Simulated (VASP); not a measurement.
# TaSi6Ni8 (a cell with a defect) in VASP: single point with PBEsol

Aim: the single point of TaSi6Ni8 (a cell with a defect) with PBEsol.

Everything below comes from runs of VASP 6.6.1. Logs are shortened: lines on timing, memory, paths and dates and some standing lists are left out, and cuts for length are marked.

### Step 1. The cell of the first run

The cell holds a defect, 15 atoms: a = 6.549 Å, b = 7.599 Å, c = 6.160 Å, α = 55.66°, β = 73.38°, γ = 50.96°.

### Step 2. Single point, PBEsol

Input file INCAR:

```
  PREC = Accurate
  ENCUT = 520
  EDIFF = 1E-6
  ISMEAR = 1
  SIGMA = 0.1
  LREAL = False
  LASPH = True
  NELM = 120
  ALGO = Normal
  ISIF = 2
  LWAVE = False
  LCHARG = True
  GGA = PS
  LELF = True
  LVHAR = True
  NBANDS = 70
  GGA_COMPAT = False
```

Input file KPOINTS:

```
Automatic mesh
0
Gamma
  4 4 4
```

Input file POSCAR:

```
TaSi6Ni8
1.0
    0.0000000000      3.3970616600      5.5985036000
    5.1384092200      0.0000000000      5.5985036000
    5.1384092200      3.3970616600      0.0000000000
Si Ta Ni
6 1 8
Direct
    0.2935721800      0.3301499600      0.4999743000
    0.7534001800      0.8187745900      0.9975516700
    0.2595545500      0.1718396000      0.0290611700
    0.7618887100      0.6392401400      0.4994747000
    0.6666509400      0.2466499000      0.0897355400
    0.3208196400      0.7430414100      0.9248638900
   -0.1099161500      1.2479265100      0.4000409200
    0.2037050800      0.4713652000      0.0639876900
    0.7551999600      0.9628140100      0.5402049700
    0.3584619500     -0.0084892600      0.5042632800
    0.7667888000      0.5568935700      0.9183412100
    0.0121460700      0.7891022400      0.2242208600
    0.5631582500      0.2615853900      0.7493210500
    0.4451835800      0.7332678100      0.2658498200
    1.0120988300      0.1859467800      0.8121264100
```

Potentials or basis: VASP PAW PBE potentials, release 64 (Si, Ta_pv, Ni).

Run with:

```bash
$ cat potpaw_PBE.64/Si/POTCAR potpaw_PBE.64/Ta_pv/POTCAR potpaw_PBE.64/Ni/POTCAR > POTCAR
$ mpirun -np 1 vasp_std > vasp.out
```

OUTCAR:

```text
PREC = Accurate
   ENCUT = 520
   EDIFF = 1E-6
   ISMEAR = 1
   LREAL = False
   LASPH = True
   NELM = 120
   ISIF = 2
   GGA = PS

 ion  position               nearest neighbor table
   1  0.294  0.330  0.500-  13 2.29  10 2.31  12 2.34   8 2.36   9 2.45  15 2.54   4 2.71   3 2.76
                             5 3.01   7 3.35
   2  0.753  0.819  0.998-  11 2.25  13 2.28  12 2.32   8 2.34   9 2.38  14 2.40   4 2.58   3 2.64
                             7 3.16
   3  0.260  0.172  0.029-   8 2.20  14 2.27  15 2.30  13 2.41  10 2.51  11 2.56   2 2.64   1 2.76
                             7 2.82
   4  0.762  0.639  0.499-  11 2.29  10 2.30  12 2.33  15 2.34  14 2.36   9 2.58   2 2.58   1 2.71
                             7 2.92
   5  0.667  0.247  0.090-   9 2.30  13 2.31   8 2.36  15 2.37  12 2.41  11 2.42   6 2.57   7 2.73
                             1 3.01
   6  0.321  0.743  0.925-  10 2.25   8 2.28  12 2.30  11 2.31  15 2.34  14 2.41   5 2.57   7 3.27

   7  0.890  0.248  0.400-  10 2.41   9 2.47  11 2.47  13 2.56  15 2.58  14 2.68   5 2.73   3 2.82
                             4 2.92   8 3.06   2 3.16   6 3.27   1 3.35
   8  0.204  0.471  0.064-   3 2.20   6 2.28   2 2.34   1 2.36   5 2.36  12 2.56  10 2.73  11 2.81
                            13 2.83   7 3.06
   9  0.755  0.963  0.540-   5 2.30   2 2.38   1 2.45   7 2.47  10 2.53  12 2.57  11 2.58   4 2.58
                            13 2.68
  10  0.358  0.992  0.504-   6 2.25   4 2.30   1 2.31   7 2.41   3 2.51   9 2.53  15 2.72   8 2.73
                            14 2.77  11 2.80
  11  0.767  0.557  0.918-   2 2.25   4 2.29   6 2.31   5 2.42   7 2.47   3 2.56   9 2.58  15 2.59
                            10 2.80   8 2.81  14 2.81
  12  0.012  0.789  0.224-   6 2.30   2 2.32   4 2.33   1 2.34   5 2.41   8 2.56   9 2.57  15 2.63
                            14 2.66
  13  0.563  0.262  0.749-   2 2.28   1 2.29   5 2.31   3 2.41   7 2.56   9 2.68  15 2.72   8 2.83
                            14 2.85
  14  0.445  0.733  0.266-   3 2.27   4 2.36   2 2.40   6 2.41  12 2.66   7 2.68  10 2.77  11 2.81
                            13 2.85  15 3.01
  15  0.012  0.186  0.812-   3 2.30   4 2.34   6 2.34   5 2.37   1 2.54   7 2.58  11 2.59  12 2.63
                            13 2.72  10 2.72  14 3.01

  LATTYP: Found a face centered orthorhombic cell.
 ALAT       =     6.7941233200
 B/A-ratio  =     1.5126040485
 C/A-ratio  =     1.6480429737

  Lattice vectors:

 A1 = (   5.1384092200,   0.0000000000,  -5.5985036000)
 A2 = (   0.0000000000,   3.3970616600,  -5.5985036000)
 A3 = (   5.1384092200,   3.3970616600,   0.0000000000)

Analysis of symmetry for initial positions (statically):
=====================================================================
 Subroutine PRICEL returns:
 Original cell was already a primitive cell.

 Routine SETGRP: Setting up the symmetry group for a
 face centered orthorhombic supercell.

 Subroutine GETGRP returns: Found  1 space group operations
 (whereof  1 operations were pure point group operations)
 out of a pool of  8 trial point group operations.

The static configuration has the point symmetry C_1 .

Analysis of symmetry for dynamics (positions and initial velocities):
=====================================================================
 Subroutine PRICEL returns:
 Original cell was already a primitive cell.

 Routine SETGRP: Setting up the symmetry group for a
 face centered orthorhombic supercell.

 Subroutine GETGRP returns: Found  1 space group operations
 (whereof  1 operations were pure point group operations)
 out of a pool of  8 trial point group operations.

The dynamic configuration has the point symmetry C_1 .

 Subroutine INISYM returns: Found  1 space group operations
 (whereof  1 operations are pure point group operations),
 and found     1 'primitive' translations

----------------------------------------------------------------------------------------

                                     Primitive cell

  volume of cell :     195.4493

  direct lattice vectors                    reciprocal lattice vectors
     0.000000000  3.397061660  5.598503600    -0.097306380  0.147186024  0.089309579
     5.138409220  0.000000000  5.598503600     0.097306380 -0.147186024  0.089309579
     5.138409220  3.397061660  0.000000000     0.097306380  0.147186024 -0.089309579
[... 48 lines left out ...]

  Cartesian coordinates                     Fractional coordinates (reciprocal lattice)
    -0.024326595  0.036796506  0.022327395     0.250000000  0.000000000  0.000000000
     0.024326595 -0.036796506  0.022327395     0.000000000  0.250000000  0.000000000
     0.024326595  0.036796506 -0.022327395     0.000000000  0.000000000  0.250000000

  Length of vectors
     0.049439646  0.049439646  0.049439646

  Shift w.r.t. Gamma in fractional coordinates (k-lattice)
     0.000000000  0.000000000  0.000000000

 Subroutine IBZKPT returns following result:
 ===========================================

 Found     36 irreducible k-points:

 Following reciprocal coordinates:
            Coordinates               Weight
  0.000000  0.000000  0.000000      1.000000
  0.250000  0.000000  0.000000      2.000000
  0.000000  0.000000  0.250000      2.000000
 -0.250000 -0.250000 -0.250000      2.000000
  0.000000  0.250000  0.000000      2.000000
  0.500000  0.000000  0.000000      1.000000
[... 16 lines left out ...]
 -0.250000  0.000000  0.250000      2.000000
  0.250000  0.500000  0.250000      2.000000
 [... further k-points ...]
   k-points           NKPTS =     36   k-points in BZ     NKDIM =     36   number of bands    NBANDS=     70
   number of dos      NEDOS =    301   number of ions     NIONS =     15
   total plane-waves  NPLWV = 144000
   dimension x,y,z NGX =    50 NGY =   60 NGZ =   48
   dimension x,y,z NGXF=   100 NGYF=  120 NGZF=   96
   ions per type =               6   1   8
   NGX,Y,Z   is equivalent  to a cutoff of  12.69, 13.13, 12.95 a.u.
   NGXF,Y,Z  is equivalent  to a cutoff of  25.39, 26.25, 25.91 a.u.
 SYSTEM =  unknown system
   PREC   = accura    normal or accurate (medium, high low for compatibility)
   ISTART =      0    job   : 0-new  1-cont  2-samecut
   ICHARG =      2    charge: 1-file 2-atom 10-const
   ISPIN  =      1    spin polarized calculation?
   LNONCOLLINEAR =      F non collinear calculations
   LSORBIT =      F    spin-orbit coupling
   LASPH  =      T    aspherical Exc in radial PAW
   ENCUT  =  520.0 eV  38.22 Ry    6.18 a.u.  12.18 14.13 11.45*2*pi/ulx,y,z
   NELM   =    120;   NELMIN=  2; NELMDL= -5     # of ELM steps
   EDIFF  = 0.1E-05   stopping-criterion for ELM
   LREAL  =      F    real-space projection
[... 7 lines left out ...]
   TEBEG  =    0.0;   TEEND  =   0.0 temperature during run
   PSTRESS=    0.0 pullay stress
   NELECT =     115.0000    total number of electrons
   NUPDOWN=      -1.0000    fix difference up-down
   EMIN   =  10.00;   EMAX   =-10.00  energy-range for DOS
   EFERMI =   0.00;   METHOD = LEGACY
   ISMEAR =     1;   SIGMA  =   0.10  broadening in eV -4-tet -1-fermi 0-gaus
   EFERMI_NEDOS =   21; number of points for ismear=-14 and -15
   IALGO  =     38    algorithm
   IMIX   =      4    mixing-type and parameters
     AMIX     =   0.40;   BMIX     =  1.00
     AMIX_MAG =   1.60;   BMIX_MAG =  1.00
  volume/ion in A,a.u.               =      13.03        87.93
  Fermi-wavevector in a.u.,A,eV,Ry     =   1.371817  2.592358 25.604546  1.881881
  Thomas-Fermi vector in A             =   2.497480
   LORBIT       =      0    0 simple, 1 ext, 2 COOP (PROOUT), +10 PAW based schemes
   GGA     = PS    functional components
   LHFCALC =     F    Hartree Fock is set to
   AEXX    =    0.0000 exact exchange contribution
   IVDW    =     0    specifies the selected vdW correction
   LEPSILON=     F    determine dielectric tensor
   LRPA    =     F    only Hartree local field effects (RPA)
 non-spin polarized calculation
 Methfessel and Paxton  Order N= 1 SIGMA  =   0.10
  energy-cutoff  :      520.00
  volume of cell :      195.45
 maximum number of plane-waves:      5282
 NGX is ok and might be reduce to    50
   NGX = 25   NGY = 29   NGZ = 23

 number of electron     114.9999998 magnetization

 Free energy of the ion-electron system (eV)
  ---------------------------------------------------
  ext. energy  EPLUGINS =         0.00000000
  ---------------------------------------------------
  free energy    TOTEN  =      -101.81300005 eV

  energy without entropy =     -101.80921203  energy(sigma->0) =     -101.81173737

 E-fermi :   8.8885     XC(G=0): -12.1426

 val. band max:        8.8808134110   @ k =   0.5000   0.5000   0.5000
 cond. band min:       8.8915429378   @ k =   0.0000   0.0000   0.0000
 fundamental gap:      0.0107295268
 Fermi energy:         8.8884797103

 k-point     1 :       0.0000    0.0000    0.0000
  band No.  band energies     occupation
      1     -26.0771      2.00000
      2     -26.0527      2.00000
      3     -26.0196      2.00000
      4      -3.2999      2.00000
      5      -0.2620      2.00000
      6       0.4681      2.00000
[... 1717 lines left out ...]
     68      11.9066      0.00000
     69      12.3721      0.00000

 [... further k-points ...]

 [bands above 69 left out]

------------------------ aborting loop because EDIFF is reached ----------------------------------------

  FORCE on cell =-STRESS in cart. coord.  units (eV):
  Direction    XX          YY          ZZ          XY          YZ          ZX
  --------------------------------------------------------------------------------------
  -------------------------------------------------------------------------------------
  Total       -5.8718503     -7.8819306     -8.1142307      1.5835542      0.8658372      0.9903436
  in kB      -48.1339480    -64.6113940    -66.5156529     12.9810383      7.0976202      8.1182496
  external PRESSURE =     -59.7536650 kB  Pullay stress =       0.0000000 kB

 VOLUME and BASIS-vectors are now :
 -----------------------------------------------------------------------------
  energy-cutoff  :      520.00
  volume of cell :      195.45
      direct lattice vectors                 reciprocal lattice vectors
     0.000000000  3.397061660  5.598503600    -0.097306380  0.147186024  0.089309579
     5.138409220  0.000000000  5.598503600     0.097306380 -0.147186024  0.089309579
     5.138409220  3.397061660  0.000000000     0.097306380  0.147186024 -0.089309579

 POSITION                                       TOTAL-FORCE (eV/Angst)
 -----------------------------------------------------------------------------------
      4.26552      2.69573      3.49191        -0.078397      0.003777      0.005078
      9.33303      5.94809      8.80183        -0.075854      0.000796      0.014629
      1.03231      0.98045      2.41516         0.064663     -0.001353     -0.027762
      5.85118      4.28493      7.84422         0.084492      0.013512     -0.026162
      1.72849      2.56949      5.11312        -0.060808      0.028130     -0.005921
      8.57038      4.23166      5.95603         0.068262     -0.008625      0.036687
      3.32952      4.38263      6.37116         0.049604     -0.001967     -0.000574
      2.75086      0.90937      3.77938         0.066984      0.063193     -0.034417
      7.72313      4.40057      9.61831         0.044247     -0.072423     -0.013999
      7.68590      2.93073      7.55783         0.048845     -0.040142      0.034091
      7.58036      5.72449      7.41064         0.023689      0.034928     -0.029321
      5.20687      0.80295      4.48579        -0.050225     -0.053861     -0.007547
      5.19445      4.45857      4.61733        -0.086675      0.061755     -0.000948
      5.13388      2.41542      6.59756        -0.079809      0.000468      0.075282
      5.12851      2.79994      1.10876        -0.019019     -0.028187     -0.019116
 -----------------------------------------------------------------------------------
    total drift:                                0.000211     -0.000185     -0.000320

  FREE ENERGIE OF THE ION-ELECTRON SYSTEM (eV)
  ---------------------------------------------------
  free  energy   TOTEN  =      -101.8130000463 eV

  energy  without entropy=     -101.8092120307  energy(sigma->0) =     -101.81173737
```

It took 34 min on 1 thread of AMD EPYC 7R13, shared host; peak memory 0.6 GiB.

What came out:

| Item | Value |
| --- | --- |
| Free energy | -101.8130 eV |
| Pressure | -6.0 GPa |
| Largest force | 0.110 eV/Å |
| Band gap on the k mesh | zero (an odd number of electrons rules out a gap without spin polarisation) |

Forces on the atoms (eV/Å):
```
Si  -0.078  0.004  0.005
Si  -0.076  0.001  0.015
Si   0.065 -0.001 -0.028
Si   0.084  0.014 -0.026
Si  -0.061  0.028 -0.006
Si   0.068 -0.009  0.037
Ta   0.050 -0.002 -0.001
Ni   0.067  0.063 -0.034
Ni   0.044 -0.072 -0.014
Ni   0.049 -0.040  0.034
Ni   0.024  0.035 -0.029
Ni  -0.050 -0.054 -0.008
Ni  -0.087  0.062 -0.001
Ni  -0.080  0.000  0.075
Ni  -0.019 -0.028 -0.019
```

Stress tensor (GPa, compression positive):
```
-4.81  1.30  0.81
 1.30 -6.46  0.71
 0.81  0.71 -6.65
```

Caveat: the PAW data sets were made with another functional, which shifts forces and pressure a little; spin-orbit coupling is left out, which moves the levels of the heavy elements. Spin polarisation is off, so any magnetic state and its effect on volume and gap are missing.
